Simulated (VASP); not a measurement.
Re: single point with PBE

Re:

```xyz
3
Lattice="1.3557 0.7827 6.5619 -1.3557 0.7827 6.5619 0.0000 -1.5654 6.5619" Properties=species:S:1:pos:R:3 pbc="T T T"
Re    0.0000    0.0000    0.0000
Re    0.0000    0.0000    4.3736
Re    0.0000    0.0000   15.3120
```

| Item | Value |
| --- | --- |
| Program | VASP 6.6.1 |
| Task | single point |
| Functional | PBE |
| Potentials or basis | VASP PAW PBE potentials, release 64 (Re) |
| Cutoff | 520 eV |
| k mesh | 15 × 15 × 15 |
| Occupations | fermi-dirac, width 0.05 eV |
| Spin | no spin polarisation |

The pressure is 30.6 GPa. The largest force is 0.051 eV/Å and the band gap on the k mesh is zero (an odd number of electrons rules out a gap without spin polarisation).

Forces in eV/Å, atoms in the order of the input:
```
Re   0.000  0.000  0.000
Re   0.000  0.000 -0.051
Re   0.000  0.000  0.051
```

Stress tensor (GPa, compression positive):
```
30.88  0.00  0.00
 0.00 30.88  0.00
 0.00  0.00 29.97
```

Levels at points of the mesh, in eV from the Fermi level:
```tsv
k point	band 8	band 9	band 10	band 11	band 12	band 13
(0.00, 0.00, 0.00)	-1.75	-1.70	-1.70	-1.27	-1.27	0.59
```

It took 14 min on 1 thread of AMD EPYC 9R45 96-Core Processor (Zen 5), on a shared host, peak memory 0.46 GiB.

Caveat: the cell stands under pressure; spin-orbit coupling is left out, which moves the levels of the heavy elements.
